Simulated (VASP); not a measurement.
# WSe2 in VASP: a series of runs

The runs below take WSe2 through single point, with PBE+D3(BJ).

Everything below comes from runs of VASP 6.6.1. Logs are shortened: lines on timing, memory, paths and dates and some standing lists are left out, and cuts for length are marked.

## 1. The cell of the first run

The cell holds a slab with vacuum, 6 atoms: a = 3.285 Å, b = 3.285 Å, c = 24.239 Å, α = 90.00°, β = 90.00°, γ = 120.00°.

## 2. Single point, PBE+D3(BJ) (layers slid over each other)

INCAR reads:

```
PREC     = Accurate       # precision mode
ENCUT    = 520            # plane-wave cutoff, eV
EDIFF    = 1E-6           # SCF threshold, eV
ISMEAR   = 0              # smearing method
SIGMA    = 0.05           # smearing width, eV
LREAL    = False          # projectors in reciprocal space
LASPH    = True           # aspherical terms in the spheres
NELM     = 60             # most SCF steps
ALGO     = Normal         # electronic algorithm
ISIF     = 2              # what is computed and relaxed
LWAVE    = False          # write WAVECAR
LCHARG   = False          # write CHGCAR
LDIPOL   = True         
IDIPOL   = 3            
DIPOL    = 0.5 0.5 0.399
GGA      = PE             # functional
IVDW     = 12             # dispersion correction
NBANDS   = 35             # bands
```

KPOINTS reads:

```
Automatic mesh
0
Gamma
  9 9 1
```

POSCAR reads:

```
WSe2
1.0
    3.2854929709      0.0000000000      0.0000000000
   -1.6427464855      2.8453203767      0.0000000000
    0.0000000000      0.0000000000     24.2386466774
Se W
4 2
Direct
    0.3333333333      0.6666666667      0.1856539294
    0.3333333333      0.6666666667      0.3246601777
    0.5555555556      0.4444444444      0.4735958856
    0.5555555556      0.4444444444      0.6126021339
    0.6666666667      0.3333333333      0.2551570536
    0.2222222222      0.7777777778      0.5430990097
```

Potentials or basis: VASP PAW PBE potentials, release 64 (Se, W_sv).

On the command line:

```console
$ cat potpaw_PBE.64/Se/POTCAR potpaw_PBE.64/W_sv/POTCAR > POTCAR
$ mpirun -np 1 vasp_std > vasp.out
```

OUTCAR:

```text
PREC = Accurate
   ENCUT = 520
   EDIFF = 1E-6
   ISMEAR = 0
   LREAL = False
   LASPH = True
   NELM = 60
   ISIF = 2
   GGA = PE
   IVDW = 12
 IVDW          = 12

 ion  position               nearest neighbor table
   1  0.333  0.667  0.186-   5 2.54   5 2.54   5 2.54
   2  0.333  0.667  0.325-   5 2.54   5 2.54   5 2.54
   3  0.556  0.444  0.474-   6 2.54   6 2.54   6 2.54
   4  0.556  0.444  0.613-   6 2.54   6 2.54   6 2.54
   5  0.667  0.333  0.255-   2 2.54   2 2.54   2 2.54   1 2.54   1 2.54   1 2.54
   6  0.222  0.778  0.543-   3 2.54   3 2.54   3 2.54   4 2.54   4 2.54   4 2.54

  LATTYP: Found a hexagonal cell.
 ALAT       =     3.2854929709
 C/A-ratio  =     7.3774763459

  Lattice vectors:

 A1 = (   3.2854929709,   0.0000000000,   0.0000000000)
 A2 = (  -1.6427464855,   2.8453203767,   0.0000000000)
 A3 = (   0.0000000000,   0.0000000000,  24.2386466774)

Analysis of symmetry for initial positions (statically):
=====================================================================
 Subroutine PRICEL returns:
 Original cell was already a primitive cell.

 Routine SETGRP: Setting up the symmetry group for a
 hexagonal supercell.

 Subroutine GETGRP returns: Found  4 space group operations
 (whereof  2 operations were pure point group operations)
 out of a pool of 24 trial point group operations.

The static configuration has the point symmetry C_1h.
 The point group associated with its full space group is C_2h.

Analysis of symmetry for dynamics (positions and initial velocities):
=====================================================================
 Subroutine PRICEL returns:
 Original cell was already a primitive cell.

 Routine SETGRP: Setting up the symmetry group for a
 hexagonal supercell.

 Subroutine GETGRP returns: Found  4 space group operations
 (whereof  2 operations were pure point group operations)
 out of a pool of 24 trial point group operations.

The dynamic configuration has the point symmetry C_1h.
 The point group associated with its full space group is C_2h.

 Subroutine INISYM returns: Found  4 space group operations
 (whereof  2 operations are pure point group operations),
 and found     1 'primitive' translations

----------------------------------------------------------------------------------------

                                     Primitive cell

  volume of cell :     226.5897

  direct lattice vectors                    reciprocal lattice vectors
     3.285492971  0.000000000  0.000000000     0.304368327  0.175727136  0.000000000
    -1.642746486  2.845320377  0.000000000     0.000000000  0.351454271  0.000000000
     0.000000000  0.000000000 24.238646677     0.000000000  0.000000000  0.041256429

  length of vectors
     3.285492971  3.285492971 24.238646677     0.351454271  0.351454271  0.041256429

  position of ions in fractional coordinates (direct lattice)
     0.333333333  0.666666667  0.185653929
     0.333333333  0.666666667  0.324660178
     0.555555556  0.444444444  0.473595886
     0.555555556  0.444444444  0.612602134
     0.666666667  0.333333333  0.255157054
     0.222222222  0.777777778  0.543099010

  ion indices of the primitive-cell ions
   primitive index   ion index
                 1           1
                 2           2
                 3           3
                 4           4
                 5           5
                 6           6

----------------------------------------------------------------------------------------

 KPOINTS: Automatic mesh

Automatic generation of k-mesh.
 Grid dimensions read from file:
 generate k-points for:    9    9    1

 Generating k-lattice:

  Cartesian coordinates                     Fractional coordinates (reciprocal lattice)
     0.033818703  0.019525237  0.000000000     0.111111111  0.000000000  0.000000000
     0.000000000  0.039050475  0.000000000     0.000000000  0.111111111  0.000000000
     0.000000000  0.000000000  0.041256429     0.000000000  0.000000000  1.000000000

  Length of vectors
     0.039050475  0.039050475  0.041256429

  Shift w.r.t. Gamma in fractional coordinates (k-lattice)
     0.000000000  0.000000000  0.000000000

 Subroutine IBZKPT returns following result:
 ===========================================

 Found     25 irreducible k-points:

 Following reciprocal coordinates:
            Coordinates               Weight
  0.000000  0.000000  0.000000      1.000000
  0.111111 -0.000000  0.000000      4.000000
 -0.111111  0.111111  0.000000      2.000000
  0.222222  0.000000  0.000000      4.000000
 -0.222222  0.222222  0.000000      2.000000
  0.333333 -0.000000  0.000000      4.000000
[... 16 lines left out ...]
 -0.222222 -0.444444  0.000000      4.000000
  0.444444  0.333333  0.000000      4.000000
   k-points           NKPTS =     25   k-points in BZ     NKDIM =     25   number of bands    NBANDS=     35
   number of dos      NEDOS =    301   number of ions     NIONS =      6
   total plane-waves  NPLWV = 103680
   dimension x,y,z NGX =    24 NGY =   24 NGZ =  180
   dimension x,y,z NGXF=    48 NGYF=   48 NGZF=  360
   ions per type =               4   2
   NGX,Y,Z   is equivalent  to a cutoff of  12.14, 12.14, 12.35 a.u.
   NGXF,Y,Z  is equivalent  to a cutoff of  24.29, 24.29, 24.69 a.u.
 SYSTEM =  unknown system
   PREC   = accura    normal or accurate (medium, high low for compatibility)
   ISTART =      0    job   : 0-new  1-cont  2-samecut
   ICHARG =      2    charge: 1-file 2-atom 10-const
   ISPIN  =      1    spin polarized calculation?
   LNONCOLLINEAR =      F non collinear calculations
   LSORBIT =      F    spin-orbit coupling
   LASPH  =      T    aspherical Exc in radial PAW
   ENCUT  =  520.0 eV  38.22 Ry    6.18 a.u.   6.11  6.11 45.07*2*pi/ulx,y,z
   NELM   =     60;   NELMIN=  2; NELMDL= -5     # of ELM steps
   EDIFF  = 0.1E-05   stopping-criterion for ELM
   LREAL  =      F    real-space projection
   EDIFFG = 0.1E-04   stopping-criterion for IOM
   NSW    =      0    number of steps for IOM
   IBRION =     -1    ionic relax: 0-MD 1-quasi-New 2-CG
   NFREE  =      0    steps in history (QN), initial steepest desc. (CG)
   ISIF   =      2    stress and relaxation
   ISYM   =      2    0-nonsym 1-usesym 2-fastsym
   POTIM  = 0.5000    time-step for ionic-motion
   TEBEG  =    0.0;   TEEND  =   0.0 temperature during run
   PSTRESS=    0.0 pullay stress
   NELECT =      52.0000    total number of electrons
   NUPDOWN=      -1.0000    fix difference up-down
   EMIN   =  10.00;   EMAX   =-10.00  energy-range for DOS
   EFERMI =   0.00;   METHOD = LEGACY
   ISMEAR =     0;   SIGMA  =   0.05  broadening in eV -4-tet -1-fermi 0-gaus
   EFERMI_NEDOS =   21; number of points for ismear=-14 and -15
   IALGO  =     38    algorithm
   IMIX   =      4    mixing-type and parameters
     AMIX     =   0.40;   BMIX     =  1.00
     AMIX_MAG =   1.60;   BMIX_MAG =  1.00
  volume/ion in A,a.u.               =      37.76       254.85
  Fermi-wavevector in a.u.,A,eV,Ry     =   1.002296  1.894064 13.668371  1.004597
  Thomas-Fermi vector in A             =   2.134774
   LORBIT       =      0    0 simple, 1 ext, 2 COOP (PROOUT), +10 PAW based schemes
   GGA     = PE    functional components
   LHFCALC =     F    Hartree Fock is set to
   AEXX    =    0.0000 exact exchange contribution
   IVDW    =    12    specifies the selected vdW correction
   LEPSILON=     F    determine dielectric tensor
   LRPA    =     F    only Hartree local field effects (RPA)
 non-spin polarized calculation
 Gauss-broadening in eV      SIGMA  =   0.05
  energy-cutoff  :      520.00
  volume of cell :      226.59
 maximum number of plane-waves:      6144
   NGX = 13   NGY = 13   NGZ = 91

 dipolmoment           0.000000      0.000000      0.000066 electrons x Angstroem

 number of electron      51.9999997 magnetization

 dipolmoment           0.000000      0.000000     -0.000002 electrons x Angstroem

 Free energy of the ion-electron system (eV)
  ---------------------------------------------------
  ext. energy  EPLUGINS =         0.00000000
  ---------------------------------------------------
  free energy    TOTEN  =       -43.20936255 eV

  energy without entropy =      -43.20936255  energy(sigma->0) =      -43.20936255

 E-fermi :   1.1654     XC(G=0):  -6.2777

 val. band max:        0.8802265973   @ k =   0.3333   0.3333   0.0000
 cond. band min:       2.4245429479   @ k =   0.2222   0.1111   0.0000
 fundamental gap:      1.5443163506
 Fermi energy:         1.1653827650

 k-point     1 :       0.0000    0.0000    0.0000
  band No.  band energies     occupation
      1     -73.1812      2.00000
      2     -73.1812      2.00000
      3     -37.4270      2.00000
      4     -37.4270      2.00000
      5     -37.2928      2.00000
      6     -37.2928      2.00000
[... 27 lines left out ...]
     34       4.0233      0.00000
     35       5.1805      0.00000

 k-point     2 :       0.1111   -0.0000    0.0000
  band No.  band energies     occupation
      1     -73.1800      2.00000
      2     -73.1800      2.00000
      3     -37.4217      2.00000
      4     -37.4217      2.00000
      5     -37.3205      2.00000
      6     -37.3205      2.00000
[... 27 lines left out ...]
     34       4.1591      0.00000
     35       5.5999      0.00000

 k-point     3 :      -0.1111    0.1111    0.0000
  band No.  band energies     occupation
      1     -73.1800      2.00000
      2     -73.1800      2.00000
      3     -37.4217      2.00000
      4     -37.4217      2.00000
      5     -37.3206      2.00000
      6     -37.3206      2.00000
[... 27 lines left out ...]
     34       4.1659      0.00000
     35       5.6012      0.00000
[... 723 lines left out ...]
 k-point    23 :      -0.2222   -0.4444    0.0000
  band No.  band energies     occupation
      1     -73.1701      2.00000
      2     -73.1701      2.00000
      3     -37.4911      2.00000
      4     -37.4911      2.00000
      5     -37.4028      2.00000
      6     -37.4028      2.00000
[... 27 lines left out ...]
     34       5.6449      0.00000
     35       6.2654      0.00000

 k-point    24 :       0.4444    0.3333    0.0000
  band No.  band energies     occupation
      1     -73.1701      2.00000
      2     -73.1701      2.00000
      3     -37.4912      2.00000
      4     -37.4912      2.00000
      5     -37.4028      2.00000
      6     -37.4027      2.00000
[... 27 lines left out ...]
     34       5.5720      0.00000
     35       6.2847      0.00000

 [... further k-points ...]

------------------------ aborting loop because EDIFF is reached ----------------------------------------

 vacuum level on the upper side and lower side of the slab       (xc-potential included)        -0.186        -0.187

 Edisp (eV)   -2.30305

 E8    (eV) :    -1.0587

  FORCE on cell =-STRESS in cart. coord.  units (eV):
  Direction    XX          YY          ZZ          XY          YZ          ZX
  --------------------------------------------------------------------------------------
  -------------------------------------------------------------------------------------
  Total      -0.00482    -0.01002    -0.30859    -0.00450    -0.07392     0.12803
  in kB      -0.03409    -0.07087    -2.18199    -0.03185    -0.52268     0.90531
  external pressure =       -0.76 kB  Pullay stress =        0.00 kB

 VOLUME and BASIS-vectors are now :
 -----------------------------------------------------------------------------
  energy-cutoff  :      520.00
  volume of cell :      226.59
      direct lattice vectors                 reciprocal lattice vectors
     3.285492971  0.000000000  0.000000000     0.304368327  0.175727136  0.000000000
    -1.642746486  2.845320377  0.000000000     0.000000000  0.351454271  0.000000000
     0.000000000  0.000000000 24.238646677     0.000000000  0.000000000  0.041256429

 POSITION                                       TOTAL-FORCE (eV/Angst)
 -----------------------------------------------------------------------------------
     -0.00000      1.89688      4.50000         0.001230     -0.000710     -0.038410
     -0.00000      1.89688      7.86932        -0.017881      0.010323      0.119327
      1.09516      1.26459     11.47932         0.017881     -0.010323     -0.119327
      1.09516      1.26459     14.84865        -0.001230      0.000710      0.038410
      1.64275      0.94844      6.18466        -0.011006      0.006354      0.032014
     -0.54758      2.21303     13.16399         0.011006     -0.006354     -0.032014
 -----------------------------------------------------------------------------------
    total drift:                               -0.000000     -0.000000      0.000069

  FREE ENERGIE OF THE ION-ELECTRON SYSTEM (eV)
  ---------------------------------------------------
  free  energy   TOTEN  =       -45.5124091037 eV

  energy  without entropy=      -45.5124091037  energy(sigma->0) =      -45.51240910

 vacuum level on the upper side and lower side of the slab         5.808         5.806
```

Run time: 5.5 min. Hardware: 1 thread of Oxide Virtual Turin-like, shared host; peak memory 0.38 GiB.

What came out:

```
Free energy                : -45.5124 eV
Largest force              : 0.121 eV/Å
Band gap on the k mesh     : 1.54 eV (least direct gap 1.65 eV)
Dispersion energy per atom : -0.384 eV
```

Forces in eV/Å, atoms in the order of the input:
```
Se   0.001 -0.001 -0.038
Se  -0.018  0.010  0.119
Se   0.018 -0.010 -0.119
Se  -0.001  0.001  0.038
W   -0.011  0.006  0.032
W    0.011 -0.006 -0.032
```

Caveat: the cell differs from its parent crystal (layers slid over each other); spin-orbit coupling is left out, which moves the levels of the heavy elements.

## 3. Single point, PBE+D3(BJ) (layers slid over each other)

INCAR reads:

```
PREC     = Accurate       # precision mode
ENCUT    = 520            # plane-wave cutoff, eV
EDIFF    = 1E-6           # SCF threshold, eV
ISMEAR   = 0              # smearing method
SIGMA    = 0.05           # smearing width, eV
LREAL    = F              # projectors in reciprocal space
LASPH    = T              # aspherical terms in the spheres
NELM     = 60             # most SCF steps
ALGO     = Normal         # electronic algorithm
ISIF     = 2              # what is computed and relaxed
LWAVE    = F              # write WAVECAR
LCHARG   = F              # write CHGCAR
LDIPOL   = T            
IDIPOL   = 3            
DIPOL    = 0.5 0.5 0.420
GGA      = PE             # functional
IVDW     = 12             # dispersion correction
NBANDS   = 35             # bands
```

KPOINTS is that of step 2.

POSCAR reads:

```
WSe2
1.0
    3.2854929709      0.0000000000      0.0000000000
   -1.6427464855      2.8453203767      0.0000000000
    0.0000000000      0.0000000000     24.2386466774
Se W
4 2
Direct
    0.3333333333      0.6666666667      0.1856539294
    0.3333333333      0.6666666667      0.3246601777
    0.5555555556      0.4444444444      0.5148523144
    0.5555555556      0.4444444444      0.6538585627
    0.6666666667      0.3333333333      0.2551570536
    0.2222222222      0.7777777778      0.5843554385
```

Potentials or basis: VASP PAW PBE potentials, release 64 (Se, W_sv).

On the command line:

```console
$ cat potpaw_PBE.64/Se/POTCAR potpaw_PBE.64/W_sv/POTCAR > POTCAR
$ mpirun -np 1 vasp_std > vasp.out
```

Wall time 5.8 min (1 thread of Oxide Virtual Turin-like, shared host); peak memory 0.39 GiB.

The run converged. Its results:

```yaml
Free_energy: -45.3957 eV
Largest_force: 0.114 eV/Å
Band_gap_on_the_k_mesh: 1.65 eV (least direct gap 1.66 eV)
Dispersion_energy_per_atom: -0.362 eV
```

Forces in eV/Å, atoms in the order of the input:
```
Se   0.000  0.000 -0.043
Se   0.000  0.000  0.114
Se   0.000  0.000 -0.114
Se   0.000  0.000  0.043
W   -0.001  0.000  0.023
W    0.001  0.000 -0.023
```

Levels at points of the mesh, in eV from the valence-band top:
```
           k point  band 22  band 23  band 24  band 25  band 26  band 27  band 28  band 29  band 30  band 31
(0.00, 0.00, 0.00)    -1.17    -1.17    -1.17    -0.51    -0.33     2.99     2.99     2.99     2.99     3.14
```

Caveat: the cell differs from its parent crystal (layers slid over each other); spin-orbit coupling is left out, which moves the levels of the heavy elements.

## 4. Single point, PBE+D3(BJ) (layers slid over each other)

INCAR reads:

```
SYSTEM = WSe2
PREC     = Accurate       ! precision mode
ENCUT    = 520            ! plane-wave cutoff, eV
EDIFF    = 1E-6           ! SCF threshold, eV
ISMEAR   = 0              ! smearing method
SIGMA    = 0.05           ! smearing width, eV
LREAL    = .False.        ! projectors in reciprocal space
LASPH    = .True.         ! aspherical terms in the spheres
NELM     = 60             ! most SCF steps
ALGO     = Normal         ! electronic algorithm
ISIF     = 2              ! what is computed and relaxed
LWAVE    = .False.        ! write WAVECAR
LCHARG   = .False.        ! write CHGCAR
LDIPOL   = .True.       
IDIPOL   = 3            
DIPOL    = 0.5 0.5 0.388
GGA      = PE             ! functional
IVDW     = 12             ! dispersion correction
NBANDS   = 35             ! bands
```

KPOINTS reads:

```
regular mesh
0
Gamma
  9 9 1
  0 0 0
```

POSCAR reads:

```
WSe2
1.0
    3.2854929709      0.0000000000      0.0000000000
   -1.6427464855      2.8453203767      0.0000000000
    0.0000000000      0.0000000000     24.2386466774
Se W
4 2
Direct
    0.3333333333      0.6666666667      0.1856539294
    0.3333333333      0.6666666667      0.3246601777
    0.7777777778      0.2222222222      0.4517299783
    0.7777777778      0.2222222222      0.5907362267
    0.6666666667      0.3333333333      0.2551570536
    0.4444444444      0.5555555556      0.5212331025
```

On the command line:

```console
$ cat potpaw_PBE.64/Se/POTCAR potpaw_PBE.64/W_sv/POTCAR > POTCAR
$ mpirun -np 1 vasp_std > vasp.out
```

Run time: 5 min. Hardware: 1 thread of Oxide Virtual Turin-like, shared host; peak memory 0.39 GiB.

It converged, with:

```yaml
Free_energy: -45.5547 eV
Largest_force: 0.036 eV/Å
Band_gap_on_the_k_mesh: 1.36 eV (least direct gap 1.62 eV)
Dispersion_energy_per_atom: -0.402 eV
```

Forces on the atoms (eV/Å):
```
Se  -0.006  0.004 -0.036
Se   0.025 -0.014 -0.012
Se  -0.025  0.014  0.012
Se   0.006 -0.004  0.036
W    0.026 -0.015  0.016
W   -0.026  0.015 -0.016
```

Levels at points of the mesh, in eV from the valence-band top:
| k point | band 22 | band 23 | band 24 | band 25 | band 26 | band 27 | band 28 | band 29 | band 30 | band 31 |
| --- | --- | --- | --- | --- | --- | --- | --- | --- | --- | --- |
| (0.00, 0.00, 0.00) | -1.31 | -1.31 | -1.29 | -0.73 | 0.00 | 2.74 | 2.81 | 2.87 | 2.89 | 2.96 |

Caveat: the cell differs from its parent crystal (layers slid over each other); spin-orbit coupling is left out, which moves the levels of the heavy elements.

## 5. Summary

```csv
cell,gap on the mesh (eV),largest force (eV/Å)
"as given, atomic positions A",1.54,0.12
"as given, atomic positions B",1.65,0.11
"as given, atomic positions C",1.36,0.04
```

Alike in all rows: task single point; level PBE+D3(BJ); potentials or basis VASP PAW PBE potentials, release 64 (Se, W_sv); no spin polarisation; k mesh 9 × 9 × 1; cutoff (eV) 520; smearing gaussian 0.05 eV.

Caveats: spin-orbit coupling is left out, which moves the levels of the heavy elements.

Total energies depend on the potentials used, so only differences within one code and one set of settings carry meaning.
